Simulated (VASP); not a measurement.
# HF in VASP: single point with PBEsol

Aim: the single point of HF with PBEsol.

All numbers are computed with VASP 6.6.1; they aren't measurements. Logs are shortened: lines on timing, memory, paths and dates and some standing lists are left out, and cuts for length are marked.

**1. The cell of the first run**

The typed cell holds 4 atoms: a = 3.665 Å, b = 2.258 Å, c = 5.633 Å, α = 90.00°, β = 90.00°, γ = 90.00°.

**2. Single point, PBEsol**

INCAR

```
PREC = Accurate
ENCUT = 520
EDIFF = 1E-6
ISMEAR = 0
SIGMA = 0.0177
LREAL = F
LASPH = T
NELM = 100
ALGO = Normal
ISIF = 2
LWAVE = F
LCHARG = F
GGA = PS
NBANDS = 16
```

KPOINTS

```
Automatic mesh
0
Gamma
  9 7 4
```

POSCAR

```
HF
1.0
    3.6651112380      0.0000000000      0.0000000000
    0.0000000000      2.2576838765      0.0000000000
    0.0000000000      0.0000000000      5.6329200055
H F
2 2
Direct
    0.0000000000      0.5000000000      0.2500232756
    0.5000000000      0.0000000000      0.7499767244
    0.0000000000      0.0000000000      0.2500042675
    0.5000000000      0.5000000000      0.7499957325
```

Potentials or basis: VASP PAW PBE potentials, release 64 (H, F).

Started as:

```
cat potpaw_PBE.64/H/POTCAR potpaw_PBE.64/F/POTCAR > POTCAR
mpirun -np 1 vasp_std > vasp.out
```

OUTCAR:

```text
PREC = Accurate
   ENCUT = 520
   EDIFF = 1E-6
   ISMEAR = 0
   LREAL = F
   LASPH = T
   NELM = 100
   ISIF = 2
   GGA = PS

 ion  position               nearest neighbor table
   1  0.000  0.500  0.250-   3 1.13   3 1.13
   2  0.500  0.000  0.750-   4 1.13   4 1.13
   3  0.000  0.000  0.250-   1 1.13   1 1.13
   4  0.500  0.500  0.750-   2 1.13   2 1.13

  LATTYP: Found a simple orthorhombic cell.
 ALAT       =     2.2576838765
 B/A-ratio  =     1.6233943450
 C/A-ratio  =     2.4949994391

  Lattice vectors:

 A1 = (   0.0000000000,  -2.2576838765,   0.0000000000)
 A2 = (   3.6651112380,   0.0000000000,   0.0000000000)
 A3 = (   0.0000000000,   0.0000000000,   5.6329200055)

Analysis of symmetry for initial positions (statically):
=====================================================================
 Subroutine PRICEL returns:
 Original cell was already a primitive cell.

 Routine SETGRP: Setting up the symmetry group for a
 simple orthorhombic supercell.

 Subroutine GETGRP returns: Found  8 space group operations
 (whereof  4 operations were pure point group operations)
 out of a pool of  8 trial point group operations.

The static configuration has the point symmetry C_2v.
 The point group associated with its full space group is D_2h.

Analysis of symmetry for dynamics (positions and initial velocities):
=====================================================================
 Subroutine PRICEL returns:
 Original cell was already a primitive cell.

 Routine SETGRP: Setting up the symmetry group for a
 simple orthorhombic supercell.

 Subroutine GETGRP returns: Found  8 space group operations
 (whereof  4 operations were pure point group operations)
 out of a pool of  8 trial point group operations.

The dynamic configuration has the point symmetry C_2v.
 The point group associated with its full space group is D_2h.

 Subroutine INISYM returns: Found  8 space group operations
 (whereof  4 operations are pure point group operations),
 and found     1 'primitive' translations

----------------------------------------------------------------------------------------

                                     Primitive cell

  volume of cell :      46.6105

  direct lattice vectors                    reciprocal lattice vectors
     3.665111238  0.000000000  0.000000000     0.272843015  0.000000000  0.000000000
     0.000000000  2.257683876  0.000000000     0.000000000  0.442931807  0.000000000
     0.000000000  0.000000000  5.632920005     0.000000000  0.000000000  0.177527818

  length of vectors
     3.665111238  2.257683876  5.632920005     0.272843015  0.442931807  0.177527818

  position of ions in fractional coordinates (direct lattice)
     0.000000000  0.500000000  0.250023276
     0.500000000  0.000000000  0.749976724
     0.000000000  0.000000000  0.250004268
     0.500000000  0.500000000  0.749995732

  ion indices of the primitive-cell ions
   primitive index   ion index
                 1           1
                 2           2
                 3           3
                 4           4

----------------------------------------------------------------------------------------

 KPOINTS: Automatic mesh

Automatic generation of k-mesh.
 Grid dimensions read from file:
 generate k-points for:    9    7    4

 Generating k-lattice:

  Cartesian coordinates                     Fractional coordinates (reciprocal lattice)
     0.030315891  0.000000000  0.000000000     0.111111111  0.000000000  0.000000000
     0.000000000  0.063275972  0.000000000     0.000000000  0.142857143  0.000000000
     0.000000000  0.000000000  0.044381955     0.000000000  0.000000000  0.250000000

  Length of vectors
     0.030315891  0.063275972  0.044381955

  Shift w.r.t. Gamma in fractional coordinates (k-lattice)
     0.000000000  0.000000000  0.000000000

 Subroutine IBZKPT returns following result:
 ===========================================

 Found     60 irreducible k-points:

 Following reciprocal coordinates:
            Coordinates               Weight
  0.000000  0.000000  0.000000      1.000000
  0.111111  0.000000  0.000000      2.000000
  0.222222  0.000000  0.000000      2.000000
  0.333333  0.000000  0.000000      2.000000
  0.444444  0.000000  0.000000      2.000000
  0.000000  0.142857  0.000000      2.000000
[... 16 lines left out ...]
  0.222222  0.000000  0.250000      4.000000
  0.333333  0.000000  0.250000      4.000000
 [... further k-points ...]
   k-points           NKPTS =     60   k-points in BZ     NKDIM =     60   number of bands    NBANDS=     16
   number of dos      NEDOS =    301   number of ions     NIONS =      4
   total plane-waves  NPLWV =  21168
   dimension x,y,z NGX =    28 NGY =   18 NGZ =   42
   dimension x,y,z NGXF=    56 NGYF=   36 NGZF=   84
   ions per type =               2   2
   NGX,Y,Z   is equivalent  to a cutoff of  12.70, 13.25, 12.40 a.u.
   NGXF,Y,Z  is equivalent  to a cutoff of  25.40, 26.51, 24.79 a.u.
 SYSTEM =  unknown system
   PREC   = accura    normal or accurate (medium, high low for compatibility)
   ISTART =      0    job   : 0-new  1-cont  2-samecut
   ICHARG =      2    charge: 1-file 2-atom 10-const
   ISPIN  =      1    spin polarized calculation?
   LNONCOLLINEAR =      F non collinear calculations
   LSORBIT =      F    spin-orbit coupling
   LASPH  =      T    aspherical Exc in radial PAW
   ENCUT  =  520.0 eV  38.22 Ry    6.18 a.u.   6.81  4.20 10.47*2*pi/ulx,y,z
   NELM   =    100;   NELMIN=  2; NELMDL= -5     # of ELM steps
   EDIFF  = 0.1E-05   stopping-criterion for ELM
   LREAL  =      F    real-space projection
   EDIFFG = 0.1E-04   stopping-criterion for IOM
   NSW    =      0    number of steps for IOM
   IBRION =     -1    ionic relax: 0-MD 1-quasi-New 2-CG
   NFREE  =      0    steps in history (QN), initial steepest desc. (CG)
   ISIF   =      2    stress and relaxation
   ISYM   =      2    0-nonsym 1-usesym 2-fastsym
   POTIM  = 0.5000    time-step for ionic-motion
   TEBEG  =    0.0;   TEEND  =   0.0 temperature during run
   PSTRESS=    0.0 pullay stress
   NELECT =      16.0000    total number of electrons
   NUPDOWN=      -1.0000    fix difference up-down
   EMIN   =  10.00;   EMAX   =-10.00  energy-range for DOS
   EFERMI =   0.00;   METHOD = LEGACY
   ISMEAR =     0;   SIGMA  =   0.02  broadening in eV -4-tet -1-fermi 0-gaus
   EFERMI_NEDOS =   21; number of points for ismear=-14 and -15
   IALGO  =     38    algorithm
   IMIX   =      4    mixing-type and parameters
     AMIX     =   0.40;   BMIX     =  1.00
     AMIX_MAG =   1.60;   BMIX_MAG =  1.00
  volume/ion in A,a.u.               =      11.65        78.64
  Fermi-wavevector in a.u.,A,eV,Ry     =   1.146270  2.166136 17.877165  1.313935
  Thomas-Fermi vector in A             =   2.282955
   LORBIT       =      0    0 simple, 1 ext, 2 COOP (PROOUT), +10 PAW based schemes
   GGA     = PS    functional components
   LHFCALC =     F    Hartree Fock is set to
   AEXX    =    0.0000 exact exchange contribution
   IVDW    =     0    specifies the selected vdW correction
   LEPSILON=     F    determine dielectric tensor
   LRPA    =     F    only Hartree local field effects (RPA)
 non-spin polarized calculation
 Gauss-broadening in eV      SIGMA  =   0.02
  energy-cutoff  :      520.00
  volume of cell :       46.61
 maximum number of plane-waves:      1270
 NGX is ok and might be reduce to    28
   NGX = 13   NGY =  9   NGZ = 21

 number of electron      15.9999984 magnetization

 Free energy of the ion-electron system (eV)
  ---------------------------------------------------
  ext. energy  EPLUGINS =         0.00000000
  ---------------------------------------------------
  free energy    TOTEN  =       -16.60635412 eV

  energy without entropy =      -16.60635412  energy(sigma->0) =      -16.60635412

 E-fermi :  -6.1596     XC(G=0):  -6.8999

 val. band max:       -6.2462652296   @ k =   0.0000   0.4286   0.0000
 cond. band min:       1.6153195349   @ k =   0.0000   0.0000   0.0000
 fundamental gap:      7.8615847645
 Fermi energy:        -6.1595506539

 k-point     1 :       0.0000    0.0000    0.0000
  band No.  band energies     occupation
      1     -27.6916      2.00000
      2     -27.6099      2.00000
      3      -7.8445      2.00000
      4      -7.3515      2.00000
      5      -7.1213      2.00000
      6      -7.0398      2.00000
[... 8 lines left out ...]
     15      13.5142      0.00000
     16      15.7970      0.00000

 k-point     2 :       0.1111    0.0000    0.0000
  band No.  band energies     occupation
      1     -27.6868      2.00000
      2     -27.6110      2.00000
      3      -7.8161      2.00000
      4      -7.3894      2.00000
      5      -7.1783      2.00000
      6      -7.0592      2.00000
[... 8 lines left out ...]
     15      13.3759      0.00000
     16      15.7257      0.00000

 k-point     3 :       0.2222    0.0000    0.0000
  band No.  band energies     occupation
      1     -27.6750      2.00000
      2     -27.6131      2.00000
      3      -7.7357      2.00000
      4      -7.4817      2.00000
      5      -7.3194      2.00000
      6      -7.1171      2.00000
[... 8 lines left out ...]
     15      13.6869      0.00000
     16      15.5465      0.00000

 k-point     4 :       0.3333    0.0000    0.0000
  band No.  band energies     occupation
      1     -27.6585      2.00000
      2     -27.6182      2.00000
      3      -7.6160      2.00000
      4      -7.5777      2.00000
      5      -7.4782      2.00000
      6      -7.2110      2.00000
[... 8 lines left out ...]
     15      14.1351      0.00000
     16      15.3037      0.00000

 k-point     5 :       0.4444    0.0000    0.0000
  band No.  band energies     occupation
      1     -27.6416      2.00000
      2     -27.6276      2.00000
      3      -7.6249      2.00000
      4      -7.5917      2.00000
      5      -7.4755      2.00000
      6      -7.3346      2.00000
[... 8 lines left out ...]
     15      14.6028      0.00000
     16      14.9971      0.00000

 k-point     6 :       0.0000    0.1429    0.0000
  band No.  band energies     occupation
      1     -27.3840      2.00000
      2     -27.3076      2.00000
      3      -8.8559      2.00000
      4      -8.8464      2.00000
      5      -7.6126      2.00000
      6      -7.1633      2.00000
[... 8 lines left out ...]
     15      14.1142      0.00000
     16      16.3981      0.00000
[... 267 lines left out ...]
 k-point    21 :       0.0000    0.0000    0.2500
  band No.  band energies     occupation
      1     -27.6794      2.00000
      2     -27.6221      2.00000
      3      -7.7409      2.00000
      4      -7.3186      2.00000
      5      -7.1749      2.00000
      6      -7.1559      2.00000
[... 8 lines left out ...]
     15      13.2882      0.00000
     16      13.4566      0.00000

 k-point    22 :       0.1111    0.0000    0.2500
  band No.  band energies     occupation
      1     -27.6758      2.00000
      2     -27.6219      2.00000
      3      -7.7345      2.00000
      4      -7.3414      2.00000
      5      -7.2849      2.00000
      6      -7.1086      2.00000
[... 8 lines left out ...]
     15      13.4491      0.00000
     16      14.4962      0.00000

 k-point    23 :       0.2222    0.0000    0.2500
  band No.  band energies     occupation
      1     -27.6658      2.00000
      2     -27.6219      2.00000
      3      -7.7318      2.00000
      4      -7.4490      2.00000
      5      -7.3760      2.00000
      6      -7.1070      2.00000
[... 8 lines left out ...]
     15      13.8615      0.00000
     16      15.1715      0.00000

 k-point    24 :       0.3333    0.0000    0.2500
  band No.  band energies     occupation
      1     -27.6526      2.00000
      2     -27.6239      2.00000
      3      -7.7563      2.00000
      4      -7.6133      2.00000
      5      -7.3602      2.00000
      6      -7.1459      2.00000
[... 8 lines left out ...]
     15      14.3744      0.00000
     16      15.3122      0.00000

 [... further k-points ...]

------------------------ aborting loop because EDIFF is reached ----------------------------------------

  FORCE on cell =-STRESS in cart. coord.  units (eV):
  Direction    XX          YY          ZZ          XY          YZ          ZX
  --------------------------------------------------------------------------------------
  -------------------------------------------------------------------------------------
  Total       -0.1054904      0.0345229     -0.1160616      0.0000000      0.0000000      0.0000000
  in kB       -3.6260981      1.1866806     -3.9894691      0.0000000      0.0000000      0.0000000
  external PRESSURE =      -2.1429622 kB  Pullay stress =       0.0000000 kB

 VOLUME and BASIS-vectors are now :
 -----------------------------------------------------------------------------
  energy-cutoff  :      520.00
  volume of cell :       46.61
      direct lattice vectors                 reciprocal lattice vectors
     3.665111238  0.000000000  0.000000000     0.272843015  0.000000000  0.000000000
     0.000000000  2.257683876  0.000000000     0.000000000  0.442931807  0.000000000
     0.000000000  0.000000000  5.632920005     0.000000000  0.000000000  0.177527818

 POSITION                                       TOTAL-FORCE (eV/Angst)
 -----------------------------------------------------------------------------------
      0.00000      1.12884      1.40836         0.000000      0.000000     -0.000064
      1.83256      0.00000      4.22456         0.000000      0.000000      0.000064
      0.00000      0.00000      1.40825         0.000000      0.000000      0.000065
      1.83256      1.12884      4.22467         0.000000      0.000000     -0.000065
 -----------------------------------------------------------------------------------
    total drift:                                0.000000      0.000000      0.000000

  FREE ENERGIE OF THE ION-ELECTRON SYSTEM (eV)
  ---------------------------------------------------
  free  energy   TOTEN  =       -16.6063541216 eV

  energy  without entropy=      -16.6063541216  energy(sigma->0) =      -16.60635412
```

It took 30 s on 1 thread of AMD EPYC 7R13 (Zen 3), shared host; peak memory 0.14 GiB.

Results:

```
Free energy            : -16.6064 eV
Pressure               : -0.2 GPa
Band gap on the k mesh : 7.86 eV
```

Stress tensor (GPa, compression positive):
```
-0.36  0.00  0.00
 0.00  0.12  0.00
 0.00  0.00 -0.40
```

Caveat: the PAW data sets were made with another functional, which shifts forces and pressure a little.
